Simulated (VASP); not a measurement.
# ZrO2 (P1) in VASP: further runs

ZrO2 is run at these levels: PBEsol; tasks: single point.

Everything below comes from runs of VASP 6.6.1. Logs are shortened: lines on timing, memory, paths and dates and some standing lists are left out, and cuts for length are marked.

### Step 1. The cell of the first run

The typed cell holds 48 atoms: a = 10.297 Å, b = 10.405 Å, c = 5.323 Å, α = 90.00°, β = 99.16°, γ = 90.00°.

### Step 2. Single point, PBEsol (atoms moved at random)

INCAR

```
SYSTEM = ZrO2
ALGO = Normal
EDIFF = 1E-6
EFERMI = MIDGAP
ENCUT = 460
GGA = PS
GGA_COMPAT = .False.
ISIF = 2
ISMEAR = 0
ISYM = 0
LASPH = .True.
LCHARG = .False.
LREAL = Auto
LWAVE = .False.
NELM = 120
PREC = Normal
ROPT = -0.00025 -0.00025
SIGMA = 0.03
```

KPOINTS

```
k-points
0
Gamma
  1 1 1
```

POSCAR

```
ZrO2
1.0
   10.2974000000      0.0000000000      0.0000000000
    0.0000000000     10.4046000000      0.0000000000
   -0.8477618041      0.0000000000      5.2551587544
Zr O
16 32
Direct
    0.1416860000      0.2296010000      0.7178110000
    0.1403120000      0.7363990000      0.7047750000
    0.6334900000      0.2302330000      0.7025460000
    0.6346050000      0.7286150000      0.7031610000
    0.3604420000      0.4806890000      0.7797640000
    0.3630190000      0.9816700000      0.7853910000
    0.8626170000      0.4811870000      0.7878340000
    0.8644270000      0.9786050000      0.7969510000
    0.3618390000      0.2660260000      0.2932880000
    0.3660590000      0.7693130000      0.2912370000
    0.8625590000      0.2695500000      0.2863420000
    0.8650980000      0.7674200000      0.2829120000
    0.1387660000      0.0184100000      0.2108970000
    0.1411730000      0.5191020000      0.2169190000
    0.6387260000      0.0130620000      0.1996090000
    0.6389360000      0.5187100000      0.2144840000
    0.0353940000      0.0780940000      0.8410220000
    0.0303650000      0.5851050000      0.8486310000
    0.5351450000      0.0837400000      0.8498410000
    0.5371470000      0.5833630000      0.8445950000
    0.4712330000      0.3320590000      0.6531290000
    0.4690720000      0.8343940000      0.6538880000
    0.9682370000      0.3345350000      0.6621980000
    0.9642010000      0.8339070000      0.6465330000
    0.4665040000      0.4148980000      0.1546370000
    0.4628600000      0.9173900000      0.1473740000
    0.9645930000      0.4154820000      0.1641350000
    0.9696540000      0.9177700000      0.1466810000
    0.0346980000      0.1611430000      0.3405090000
    0.0388390000      0.6601510000      0.3423380000
    0.5369240000      0.1634700000      0.3462610000
    0.5367890000      0.6610550000      0.3409090000
    0.2279700000      0.3701730000      0.9772450000
    0.2243640000      0.8695290000      0.9760460000
    0.7256770000      0.3719570000      0.9789080000
    0.7219880000      0.8768960000      0.9752320000
    0.2762580000      0.1213050000      0.5242890000
    0.2787250000      0.6175610000      0.5215360000
    0.7731470000      0.1251800000      0.5199300000
    0.7714510000      0.6186590000      0.5116600000
    0.2783980000      0.1303090000      0.0201750000
    0.2754280000      0.6283320000      0.0271110000
    0.7744090000      0.1332940000      0.0277060000
    0.7749440000      0.6264320000      0.0241900000
    0.2267980000      0.3741390000      0.4786600000
    0.2257720000      0.8747670000      0.4790780000
    0.7227140000      0.3815830000      0.4819190000
    0.7237970000      0.8777380000      0.4767040000
```

Potentials or basis: VASP PAW PBE potentials, release 64 (Zr_sv, O).

Run with:

```console
$ cat potpaw_PBE.64/Zr_sv/POTCAR potpaw_PBE.64/O/POTCAR > POTCAR
$ mpirun -np 8 vasp_std > vasp.out
```

OUTCAR:

```text
SYSTEM = ZrO2
   EDIFF = 1E-6
   EFERMI = MIDGAP
   ENCUT = 460
   GGA = PS
   ISIF = 2
   ISMEAR = 0
   ISYM = 0
   LASPH = .True.
   LREAL = Auto
   NELM = 120
   PREC = Normal

 Found      1 irreducible k-points:

 Following reciprocal coordinates:
            Coordinates               Weight
  0.000000  0.000000  0.000000      1.000000
   k-points           NKPTS =      1   k-points in BZ     NKDIM =      1   number of bands    NBANDS=    232
   number of dos      NEDOS =    301   number of ions     NIONS =     48
   total plane-waves  NPLWV =  84672
   dimension x,y,z NGX =    54 NGY =   56 NGZ =   28
   dimension x,y,z NGXF=   108 NGYF=  112 NGZF=   56
   ions per type =              16  32
   NGX,Y,Z   is equivalent  to a cutoff of   8.72,  8.95,  8.74 a.u.
   NGXF,Y,Z  is equivalent  to a cutoff of  17.44, 17.90, 17.49 a.u.
 SYSTEM =  ZrO2
   PREC   = normal    normal or accurate (medium, high low for compatibility)
   ISTART =      0    job   : 0-new  1-cont  2-samecut
   ICHARG =      2    charge: 1-file 2-atom 10-const
   ISPIN  =      1    spin polarized calculation?
   LNONCOLLINEAR =      F non collinear calculations
   LSORBIT =      F    spin-orbit coupling
   LASPH  =      T    aspherical Exc in radial PAW
   ENCUT  =  460.0 eV  33.81 Ry    5.81 a.u.  18.01 18.20  9.31*2*pi/ulx,y,z
   NELM   =    120;   NELMIN=  2; NELMDL= -5     # of ELM steps
   EDIFF  = 0.1E-05   stopping-criterion for ELM
   LREAL  =      T    real-space projection
   EDIFFG = 0.1E-04   stopping-criterion for IOM
   NSW    =      0    number of steps for IOM
   IBRION =     -1    ionic relax: 0-MD 1-quasi-New 2-CG
   NFREE  =      0    steps in history (QN), initial steepest desc. (CG)
   ISIF   =      2    stress and relaxation
   ISYM   =      0    0-nonsym 1-usesym 2-fastsym
   POTIM  = 0.5000    time-step for ionic-motion
   TEBEG  =    0.0;   TEEND  =   0.0 temperature during run

   SCALEE = 1.0000    scale energy and forces
   PSTRESS=    0.0 pullay stress
   NELECT =     384.0000    total number of electrons
   NUPDOWN=      -1.0000    fix difference up-down
   EMIN   =  10.00;   EMAX   =-10.00  energy-range for DOS
   EFERMI =   0.00;   METHOD = MIDGAP
   ISMEAR =     0;   SIGMA  =   0.03  broadening in eV -4-tet -1-fermi 0-gaus
   EFERMI_NEDOS =   21; number of points for ismear=-14 and -15
   IALGO  =     38    algorithm
   IMIX   =      4    mixing-type and parameters
     AMIX     =   0.40;   BMIX     =  1.00
     AMIX_MAG =   1.60;   BMIX_MAG =  1.00
  volume/ion in A,a.u.               =      11.73        79.16
  Fermi-wavevector in a.u.,A,eV,Ry     =   1.441028  2.723147 28.253322  2.076561
  Thomas-Fermi vector in A             =   2.559706
   LORBIT       =      0    0 simple, 1 ext, 2 COOP (PROOUT), +10 PAW based schemes
   GGA     = PS    functional components
   LHFCALC =     F    Hartree Fock is set to
   AEXX    =    0.0000 exact exchange contribution
   IVDW    =     0    specifies the selected vdW correction
   LEPSILON=     F    determine dielectric tensor
   LRPA    =     F    only Hartree local field effects (RPA)

   CSHIFT  =0.1000    complex shift for real part using Kramers Kronig

   OMEGAMAX=  -1.0    maximum frequency
 non-spin polarized calculation
 Gauss-broadening in eV      SIGMA  =   0.03
  energy-cutoff  :      460.00
  volume of cell :      563.04
 maximum number of plane-waves:     12597
   NGX = 35   NGY = 37   NGZ = 19

 number of electron     384.0000047 magnetization

 Free energy of the ion-electron system (eV)
  ---------------------------------------------------
  ext. energy  EPLUGINS =         0.00000000
  ---------------------------------------------------
  free energy    TOTEN  =      -476.86809724 eV

  energy without entropy =     -476.86809724  energy(sigma->0) =     -476.86809724

 E-fermi :   7.6126     XC(G=0): -11.5996

 val. band max:        5.8946501885   @ k =   0.0000   0.0000   0.0000
 cond. band min:       9.3306141573   @ k =   0.0000   0.0000   0.0000
 fundamental gap:      3.4359639688
 Fermi energy:         7.6126321729

 k-point     1 :       0.0000    0.0000    0.0000
  band No.  band energies     occupation
      1     -41.8862      2.00000
      2     -41.8431      2.00000
      3     -41.8140      2.00000
      4     -41.7640      2.00000
      5     -41.6852      2.00000
      6     -41.6526      2.00000
[... 196 lines left out ...]
    203      10.4445      0.00000
    204      10.4677      0.00000
 [bands above 204 left out]

------------------------ aborting loop because EDIFF is reached ----------------------------------------

  FORCE on cell =-STRESS in cart. coord.  units (eV):
  Direction    XX          YY          ZZ          XY          YZ          ZX
  --------------------------------------------------------------------------------------
  -------------------------------------------------------------------------------------
  Total       -7.1117898     -3.5976502      5.1213863     -1.5862755      0.4865325     -7.5999959
  in kB      -20.2372121    -10.2374244     14.5733470     -4.5138839      1.3844702    -21.6264447
  external PRESSURE =      -5.3004298 kB  Pullay stress =       0.0000000 kB

 VOLUME and BASIS-vectors are now :
 -----------------------------------------------------------------------------
  energy-cutoff  :      460.00
  volume of cell :      563.04
      direct lattice vectors                 reciprocal lattice vectors
    10.297400000  0.000000000  0.000000000     0.097111892  0.000000000  0.015666083
     0.000000000 10.404600000  0.000000000     0.000000000  0.096111335  0.000000000
    -0.847761804  0.000000000  5.255158754     0.000000000  0.000000000  0.190289209

 POSITION                                       TOTAL-FORCE (eV/Angst)
 -----------------------------------------------------------------------------------
      0.85046      2.38891      3.77221        -0.964620      0.052572     -0.520733
      0.84737      7.66194      3.70370        -0.733547     -1.672445      0.788144
      5.92771      2.39548      3.69199         1.885703     -0.332040      0.711204
      5.93867      7.58095      3.69522         1.106029     -0.494047      0.430651
      3.05056      5.00138      4.09778         0.807936     -0.750188      1.434095
      3.07233     10.21388      4.12735         0.103809     -0.112554      0.480947
[... 40 lines left out ...]
      7.03352      3.97022      2.53256         0.530441     -0.332454     -0.056148
      7.04910      9.13251      2.50516         0.562248     -0.398478     -0.055114
 -----------------------------------------------------------------------------------
    total drift:                                0.015877     -0.015493     -0.000945

  FREE ENERGIE OF THE ION-ELECTRON SYSTEM (eV)
  ---------------------------------------------------
  free  energy   TOTEN  =      -476.8680972374 eV

  energy  without entropy=     -476.8680972374  energy(sigma->0) =     -476.86809724
```

OSZICAR:

```text
N       E                     dE             d eps       ncg     rms          rms(c)
DAV:   1     0.368092534488E+04    0.36809E+04   -0.20014E+05   464   0.154E+03
DAV:   2    -0.205177477692E+03   -0.38861E+04   -0.37593E+04   552   0.462E+02
DAV:   3    -0.537230788265E+03   -0.33205E+03   -0.32999E+03   592   0.128E+02
DAV:   4    -0.563803579206E+03   -0.26573E+02   -0.26547E+02   760   0.294E+01
DAV:   5    -0.566298253238E+03   -0.24947E+01   -0.24944E+01   616   0.594E+00    0.108E+02
DAV:   6    -0.476810252709E+03    0.89488E+02   -0.47871E+02   584   0.495E+01    0.474E+01
DAV:   7    -0.476949608676E+03   -0.13936E+00   -0.38369E+01   624   0.127E+01    0.239E+01
DAV:   8    -0.476849911087E+03    0.99698E-01   -0.32053E+00   584   0.390E+00    0.233E+00
DAV:   9    -0.476862277044E+03   -0.12366E-01   -0.38574E-01   648   0.143E+00    0.152E+00
DAV:  10    -0.476867055585E+03   -0.47785E-02   -0.63190E-02   584   0.705E-01    0.572E-01
DAV:  11    -0.476867763091E+03   -0.70751E-03   -0.10036E-02   608   0.274E-01    0.149E-01
DAV:  12    -0.476868036297E+03   -0.27321E-03   -0.14347E-03   600   0.971E-02    0.733E-02
DAV:  13    -0.476868099156E+03   -0.62859E-04   -0.47020E-04   592   0.530E-02    0.601E-02
DAV:  14    -0.476868093676E+03    0.54798E-05   -0.11624E-04   600   0.261E-02    0.141E-02
DAV:  15    -0.476868097105E+03   -0.34293E-05   -0.22472E-05   600   0.105E-02    0.860E-03
DAV:  16    -0.476868097237E+03   -0.13203E-06   -0.34867E-06   432   0.515E-03
   1 F= -.47686810E+03 E0= -.47686810E+03  d E =0.000000E+00
```

Wall time 30 s (8 MPI ranks of Intel Xeon Platinum 8488C (Sapphire Rapids), shared host); peak memory 0.15 GiB.

What came out:

```
Free energy            : -476.8681 eV
Pressure               : -0.5 GPa
Largest force          : 2.216 eV/Å
Band gap on the k mesh : 3.44 eV
```

Forces on the atoms (eV/Å):
```
Zr  -0.965  0.053 -0.521
Zr  -0.734 -1.672  0.788
Zr   1.886 -0.332  0.711
Zr   1.106 -0.494  0.431
Zr   0.808 -0.750  1.434
Zr   0.104 -0.113  0.481
Zr  -0.420 -0.685  0.297
Zr  -0.790  1.006 -1.453
Zr   1.184  0.787 -0.629
Zr  -0.152 -0.176 -0.699
Zr  -0.719  0.186  0.529
Zr  -0.617 -0.048  0.368
Zr   0.218  0.683 -0.282
Zr  -0.319 -0.553 -1.129
Zr   0.332  1.754  1.312
Zr   0.565 -1.055 -0.734
O    0.612  0.244  0.180
O    0.890  0.319 -0.038
O   -0.590 -0.610 -0.358
O   -0.646 -0.366 -0.265
O   -1.495  0.630 -0.190
O   -0.439 -0.132 -0.400
O    0.399 -0.738 -0.239
O    0.439 -0.574 -0.155
O   -0.431  0.116 -0.144
O   -0.193 -0.248  0.232
O    0.724  0.725 -0.333
O   -0.644 -0.828  0.433
O    0.141  0.558  0.412
O   -0.783  1.555  0.525
O   -0.775  0.251 -0.269
O   -1.271  1.610  0.472
O   -0.003  0.138  0.065
O    0.387  0.373  0.162
O    0.242  0.013  0.040
O    0.653 -0.902  0.066
O   -0.157 -0.304 -0.207
O   -0.300  0.539 -0.035
O    0.251 -0.854  0.307
O    0.326  0.591  0.451
O   -0.536 -0.534 -0.063
O   -0.052  0.133 -0.546
O    0.024 -0.867 -0.700
O    0.189  0.837 -0.350
O    0.088  0.206  0.241
O    0.371  0.261 -0.090
O    0.530 -0.332 -0.056
O    0.562 -0.398 -0.055
```

Caveat: the k points lie up to 1.20 Å⁻¹ apart; the cell differs from its parent crystal (atoms moved at random); the cutoff is under 1.25 times the usual one of these potentials, so pressure, stress and relaxed cells hold a basis-set (Pulay) error; the PAW data sets were made with another functional, which shifts forces and pressure a little; an odd mesh through Γ misses points on the zone boundary, where band edges can lie.

[end of part 1 of 2]
